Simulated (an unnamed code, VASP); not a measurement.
## One calculation of ScIn4, two programs

```
Sc In
1.0
     4.26423    0.00000    0.00000
     2.00394    5.32703    0.00000
     2.12235   -0.11482    5.34500
Sc In
1 4
Direct
  0.00000 0.00000 0.50000
  0.80575 0.80492 0.08978
  0.39272 0.40594 0.30738
  0.60728 0.59406 0.69262
  0.19425 0.19508 0.91022
```

Change from the starting cell: the structure that the rattled cell fell into.

Alike in both runs: task relaxation of cell and atoms; functional PBE; k mesh 6 × 4 × 4; occupations gaussian, width 0.1 eV; no spin polarisation.

```csv
,VASP,unnamed code
version,VASP 6.6.1,unnamed code
potentials or method,"VASP PAW PBE potentials, release 64 (Sc_sv, In_d)","scalar-relativistic, plane waves, PAW"
plane-wave cutoff (eV),600,420
valence electrons in the cell,63,63
```

```csv
,VASP,unnamed code,unnamed code less VASP
"gap on the k mesh at the Fermi level, each at its own relaxed structure (eV)",none,none,-
relaxed volume (Å³/atom),24.69,24.71,+0.021
relaxed length of the cell vector where the two differ most in proportion (Å),4.367,4.358,-0.0088
```

A gap of «none» marks a metal or a gap that the smearing closes.

How long it took:

|  | VASP | unnamed code |
| --- | --- | --- |
| wall time | not given | 65 s |
| run on | 1 core | 1 thread |
| processor | Intel Xeon Platinum 8259CL (Skylake/Cascade Lake) | Intel Xeon Platinum 8488C (Sapphire Rapids) |
| launch command | `mpirun -np 1 vasp_std > vasp.out` | `dft run input.yaml --threads 1 --pin off --max-ram 2560MiB --backend cpu --events-out ev --progress --plain --runs-dir out` |

Each run was timed once on a host shared with other jobs, which can slow it. The unnamed code's time covers its whole relaxation, of 6 steps. The unnamed code was a development build.
